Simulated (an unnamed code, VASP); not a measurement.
# One calculation of SnO, two programs

```
Sn O
1.0
     2.50000   -2.86000    0.00000
     2.50000    2.86000    0.00000
     0.00000    0.00000   11.12000
Sn O
4 4
Direct
  0.00000 0.00000 0.00000
  0.00000 0.00000 0.50000
  0.55900 0.44100 0.25400
  0.44100 0.55900 0.75400
  0.93000 0.43000 0.38000
  0.07000 0.57000 0.88000
  0.57000 0.07000 0.38000
  0.43000 0.93000 0.88000
```

Alike in both runs: task single point; functional PBE; k mesh 4 × 4 × 1; occupations gaussian, width 0.1 eV; no spin polarisation.

|  | VASP | unnamed code |
| --- | --- | --- |
| version | VASP 6.6.1 | unnamed code |
| potentials or method | VASP PAW PBE potentials, release 64 (Sn_d, O) | scalar-relativistic, plane waves, PAW |
| plane-wave cutoff (eV) | 520 | 420 |
| valence electrons in the cell | 80 | 80 |

|  | VASP | unnamed code | unnamed code less VASP |
| --- | --- | --- | --- |
| gap on the k mesh at the Fermi level (eV) | none | none | - |
| pressure (GPa) | 10.2 | 10.0 | -0.16 |
| traceless stress, the component that is largest in VASP (GPa) | 21.65 | 21.76 | +0.108 |
| rms of the force components (eV/Å) | 3.814 | 3.792 | -0.0214 |

Atom by atom the forces differ by 0.045 eV/Å (rms over components). A gap of «none» marks a metal or a gap that the smearing closes. With one functional, cell and mesh, what is left measures potentials, basis and numerics.

The k mesh is coarse, so the values compare programs but aren't converged.

Cost of the runs:

- unnamed code: 4.9 s of wall time on 2 threads of an Intel Xeon at 2.5 GHz (Skylake/Cascade Lake), started by `dft run input.yaml --threads 2 --pin off --max-ram 5120MiB --backend cpu --events-out ev --progress --plain --runs-dir out`.

Each time is that of a single run on a host shared with other jobs, which can slow it. A time includes anything else that the run computed. The unnamed code was a development build. These times show the scale of the cost.
